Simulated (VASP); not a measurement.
# RePt3 (Pm-3m) in VASP: further runs

RePt3 is run at these levels: r2SCAN; tasks: single point.

Everything below comes from runs of VASP 6.6.1. Logs are shortened: lines on timing, memory, paths and dates and some standing lists are left out, and cuts for length are marked.

**1. The cell of the first run**

It takes space group Pm-3m (No. 221, cubic). Conventional cell: a = 4.501 Å, b = 4.501 Å, c = 4.501 Å, α = 90.00°, β = 90.00°, γ = 90.00°. Within 3.0 Å of Re (site symmetry m-3m) lie 6 Pt at 2.25 Å. Pt (site symmetry 4/mmm) has 2 Re at 2.25 Å within 3.0 Å.

**2. Single point, r2SCAN**

The input, POSCAR:

```
RePt3
1.0
    4.5008210000      0.0000000000      0.0000000000
    0.0000000000      4.5008210000      0.0000000000
    0.0000000000      0.0000000000      4.5008210000
Re Pt
1 3
Direct
    0.0000000000      0.0000000000      0.0000000000
    0.5000000000      0.0000000000      0.0000000000
    0.0000000000      0.5000000000      0.0000000000
    0.0000000000      0.0000000000      0.5000000000
```

The input, INCAR.step1:

```
SYSTEM = RePt3
ALGO = Normal
EDIFF = 1E-5
ENCUT = 660
GGA = PE
GGA_COMPAT = .FALSE.
ISMEAR = -1
LASPH = .TRUE.
LCHARG = .FALSE.
LREAL = .FALSE.
LWAVE = .TRUE.
NBANDS = 26
NELM = 120
PREC = Accurate
SIGMA = 0.1
```

The input, INCAR.step2:

```
SYSTEM = RePt3
ALGO = Normal
EDIFF = 1E-6
ENCUT = 660
GGA_COMPAT = .FALSE.
ISIF = 2
ISMEAR = -1
ISTART = 1
LASPH = .TRUE.
LCHARG = .FALSE.
LMIXTAU = .TRUE.
LREAL = .FALSE.
LWAVE = .FALSE.
METAGGA = R2SCAN
NBANDS = 26
NELM = 120
PREC = Accurate
SIGMA = 0.1
```

The input, KPOINTS:

```
k-points
0
G
  4 4 4
  0 0 0
```

Potentials or basis: VASP PAW PBE potentials, release 64 (Re, Pt).

The run is started by

```bash
$ cat potpaw_PBE.64/Re/POTCAR potpaw_PBE.64/Pt/POTCAR > POTCAR
$ cp INCAR.step1 INCAR
$ mpirun -np 1 vasp_std > vasp.out
$ cp INCAR.step2 INCAR
$ mpirun -np 1 vasp_std > vasp.out
```

OUTCAR:

```text
SYSTEM = RePt3
   EDIFF = 1E-6
   ENCUT = 660
   ISIF = 2
   ISMEAR = -1
   ISTART = 1
   LASPH = .TRUE.
   LREAL = .FALSE.
   METAGGA = R2SCAN
   NELM = 120
   PREC = Accurate

 ion  position               nearest neighbor table
   1  0.000  0.000  0.000-   2 2.25   3 2.25   4 2.25   4 2.25   3 2.25   2 2.25
   2  0.500  0.000  0.000-   1 2.25   1 2.25   4 3.18   4 3.18   3 3.18   3 3.18   3 3.18   4 3.18
                             4 3.18   3 3.18
   3  0.000  0.500  0.000-   1 2.25   1 2.25   4 3.18   4 3.18   2 3.18   2 3.18   4 3.18   4 3.18
                             2 3.18   2 3.18
   4  0.000  0.000  0.500-   1 2.25   1 2.25   3 3.18   2 3.18   2 3.18   3 3.18   3 3.18   3 3.18
                             2 3.18   2 3.18

  LATTYP: Found a simple cubic cell.
 ALAT       =     4.5008210000

  Lattice vectors:

 A1 = (   4.5008210000,   0.0000000000,   0.0000000000)
 A2 = (   0.0000000000,   4.5008210000,   0.0000000000)
 A3 = (   0.0000000000,   0.0000000000,   4.5008210000)

Analysis of symmetry for initial positions (statically):
=====================================================================
 Subroutine PRICEL returns:
 Original cell was already a primitive cell.

 Routine SETGRP: Setting up the symmetry group for a
 simple cubic supercell.

 Subroutine GETGRP returns: Found 48 space group operations
 (whereof 48 operations were pure point group operations)
 out of a pool of 48 trial point group operations.

The static configuration has the point symmetry O_h .

Analysis of symmetry for dynamics (positions and initial velocities):
=====================================================================
 Subroutine PRICEL returns:
 Original cell was already a primitive cell.

 Routine SETGRP: Setting up the symmetry group for a
 simple cubic supercell.

 Subroutine GETGRP returns: Found 48 space group operations
 (whereof 48 operations were pure point group operations)
 out of a pool of 48 trial point group operations.

The dynamic configuration has the point symmetry O_h .

 Subroutine INISYM returns: Found 48 space group operations
 (whereof 48 operations are pure point group operations),
 and found     1 'primitive' translations

----------------------------------------------------------------------------------------

                                     Primitive cell

  volume of cell :      91.1749

[... 76 lines left out ...]
   NELM   =    120;   NELMIN=  2; NELMDL=  0     # of ELM steps
   EDIFF  = 0.1E-05   stopping-criterion for ELM
   LREAL  =      F    real-space projection
   EDIFFG = 0.1E-04   stopping-criterion for IOM
   NSW    =      0    number of steps for IOM
   IBRION =     -1    ionic relax: 0-MD 1-quasi-New 2-CG
   NFREE  =      0    steps in history (QN), initial steepest desc. (CG)
   ISIF   =      2    stress and relaxation
   ISYM   =      2    0-nonsym 1-usesym 2-fastsym
   POTIM  = 0.5000    time-step for ionic-motion
   TEBEG  =    0.0;   TEEND  =   0.0 temperature during run
   PSTRESS=    0.0 pullay stress
   NELECT =      37.0000    total number of electrons
   NUPDOWN=      -1.0000    fix difference up-down
   EMIN   =  10.00;   EMAX   =-10.00  energy-range for DOS
   EFERMI =   0.00;   METHOD = LEGACY
   ISMEAR =    -1;   SIGMA  =   0.10  broadening in eV -4-tet -1-fermi 0-gaus
   EFERMI_NEDOS =   21; number of points for ismear=-14 and -15
   IALGO  =     38    algorithm
   IMIX   =      4    mixing-type and parameters
     AMIX     =   0.40;   BMIX     =  1.00
     AMIX_MAG =   1.60;   BMIX_MAG =  1.00
  volume/ion in A,a.u.               =      22.79       153.82
  Fermi-wavevector in a.u.,A,eV,Ry     =   1.212040  2.290424 19.987520  1.469041
  Thomas-Fermi vector in A             =   2.347537
   LORBIT       =      0    0 simple, 1 ext, 2 COOP (PROOUT), +10 PAW based schemes
   METAGGA = R2SCAN    functional components
   LHFCALC =     F    Hartree Fock is set to
   AEXX    =    0.0000 exact exchange contribution
   IVDW    =     0    specifies the selected vdW correction
   LEPSILON=     F    determine dielectric tensor
   LRPA    =     F    only Hartree local field effects (RPA)
 non-spin polarized calculation
  energy-cutoff  :      660.00
  volume of cell :       91.17
 maximum number of plane-waves:      3544
 NGX is ok and might be reduce to    40

 number of electron      37.0000005 magnetization

 Free energy of the ion-electron system (eV)
  ---------------------------------------------------
  ext. energy  EPLUGINS =         0.00000000
  ---------------------------------------------------
  free energy    TOTEN  =      -198.75914043 eV

  energy without entropy =     -198.62950770  energy(sigma->0) =     -198.69432406

 E-fermi :   4.9488     XC(G=0): -11.2370

 val. band max:        4.9077122324   @ k =   0.2500   0.2500   0.2500
 cond. band min:       4.9536592892   @ k =   0.5000   0.2500   0.2500
 fundamental gap:      0.0459470568
 Fermi energy:         4.9488146014

 k-point     1 :       0.0000    0.0000    0.0000
  band No.  band energies     occupation
      1      -4.3664      2.00000
      2      -3.6956      2.00000
      3      -3.6956      2.00000
      4      -2.8060      2.00000
      5      -2.8060      2.00000
      6      -2.8060      2.00000
[... 279 lines left out ...]
     25       8.8919      0.00000
     26       8.8919      0.00000

------------------------ aborting loop because EDIFF is reached ----------------------------------------

  FORCE on cell =-STRESS in cart. coord.  units (eV):
  Direction    XX          YY          ZZ          XY          YZ          ZX
  --------------------------------------------------------------------------------------
  -------------------------------------------------------------------------------------
  Total       18.2626845     18.2626845     18.2626845     -0.0000000     -0.0000000     -0.0000000
  in kB      320.9223587    320.9223587    320.9223587     -0.0000000     -0.0000000     -0.0000000
  external PRESSURE =     320.9223587 kB  Pullay stress =       0.0000000 kB

 VOLUME and BASIS-vectors are now :
 -----------------------------------------------------------------------------
  energy-cutoff  :      660.00
  volume of cell :       91.17
      direct lattice vectors                 reciprocal lattice vectors
     4.500821000  0.000000000  0.000000000     0.222181686  0.000000000  0.000000000
     0.000000000  4.500821000  0.000000000     0.000000000  0.222181686  0.000000000
     0.000000000  0.000000000  4.500821000     0.000000000  0.000000000  0.222181686

 POSITION                                       TOTAL-FORCE (eV/Angst)
 -----------------------------------------------------------------------------------
      0.00000      0.00000      0.00000         0.000000      0.000000      0.000000
      2.25041      0.00000      0.00000         0.000000      0.000000      0.000000
      0.00000      2.25041      0.00000         0.000000      0.000000      0.000000
      0.00000      0.00000      2.25041         0.000000      0.000000      0.000000
 -----------------------------------------------------------------------------------
    total drift:                               -0.000000     -0.000000     -0.000000

  FREE ENERGIE OF THE ION-ELECTRON SYSTEM (eV)
  ---------------------------------------------------
  free  energy   TOTEN  =      -198.7591404277 eV

  energy  without entropy=     -198.6295076981  energy(sigma->0) =     -198.69432406
```

OUTCAR.step1:

```text
SYSTEM = RePt3
   EDIFF = 1E-5
   ENCUT = 660
   GGA = PE
   ISMEAR = -1
   LASPH = .TRUE.
[... 504 lines left out ...]
      2.25041      0.00000      0.00000         0.000000      0.000000      0.000000
      0.00000      2.25041      0.00000         0.000000      0.000000      0.000000
      0.00000      0.00000      2.25041         0.000000      0.000000      0.000000
 -----------------------------------------------------------------------------------
    total drift:                               -0.000000     -0.000000     -0.000000

  FREE ENERGIE OF THE ION-ELECTRON SYSTEM (eV)
  ---------------------------------------------------
  free  energy   TOTEN  =       -22.4972869445 eV

  energy  without entropy=      -22.3595018625  energy(sigma->0) =      -22.42839440
```

Wall time 2.7 min (1 thread of Intel Xeon 8481C, shared host); peak memory 0.27 GiB.

Results:

| Property | Result |
| --- | --- |
| Free energy | -198.7591 eV |
| Pressure | 32.1 GPa |
| Band gap on the k mesh | zero (an odd number of electrons rules out a gap without spin polarisation) |

Caveat: the cell stands under pressure; the PAW data sets were made with another functional, which shifts forces and pressure a little; spin-orbit coupling is left out, which moves the levels of the heavy elements.

**3. Single point, r2SCAN**

POSCAR is that of step 2.

The input, INCAR.step1:

```
  ALGO = Normal
  EDIFF = 1E-5
  ENCUT = 660
  GGA = PE
  GGA_COMPAT = False
  ISMEAR = -1
  LASPH = True
  LCHARG = False
  LREAL = False
  LWAVE = True
  NBANDS = 26
  NELM = 120
  PREC = Accurate
  SIGMA = 0.1
```

The input, INCAR.step2:

```
  ALGO = Normal
  EDIFF = 1E-6
  ENCUT = 660
  GGA_COMPAT = False
  ISIF = 2
  ISMEAR = -1
  ISTART = 1
  LASPH = True
  LCHARG = True
  LELF = True
  LMIXTAU = True
  LREAL = False
  LVHAR = True
  LWAVE = False
  METAGGA = R2SCAN
  NBANDS = 26
  NELM = 120
  PREC = Accurate
  SIGMA = 0.1
```

The input, KPOINTS:

```
k-points
0
Gamma
  4 4 4
```

Potentials or basis: VASP PAW PBE potentials, release 64 (Re, Pt).

The run is started by

```bash
$ cat potpaw_PBE.64/Re/POTCAR potpaw_PBE.64/Pt/POTCAR > POTCAR
$ cp INCAR.step1 INCAR
$ mpirun -np 1 vasp_std > vasp.out
$ cp INCAR.step2 INCAR
$ mpirun -np 1 vasp_std > vasp.out
```

Wall time 4.6 min (1 thread of Intel Xeon 8481C, shared host); peak memory 0.27 GiB.

It converged, with:

```yaml
Free_energy: -198.7591 eV
Pressure: 32.1 GPa
Band_gap_on_the_k_mesh: zero (an odd number of electrons rules out a gap without spin polarisation)
```

Levels at points of the mesh, in eV from the Fermi level:
```
           k point  band 15  band 16  band 17  band 18  band 19  band 20  band 21  band 22
(0.00, 0.00, 0.00)    -1.90    -1.02     1.31     1.31     2.05     2.05     2.05     3.16
(0.50, 0.00, 0.00)    -2.24    -1.95    -1.90    -0.60     1.02     1.64     1.64     3.12
(0.50, 0.50, 0.00)    -2.87    -1.74    -1.73    -1.53    -0.32    -0.32    -0.22     1.56
(0.50, 0.50, 0.50)    -2.56    -2.56    -1.76    -1.76    -1.50    -1.50    -1.50     1.12
```

Caveat: the cell stands under pressure; the PAW data sets were made with another functional, which shifts forces and pressure a little; spin-orbit coupling is left out, which moves the levels of the heavy elements.

The gap in the log of VASP goes by the Fermi energy; the results here count the filled bands.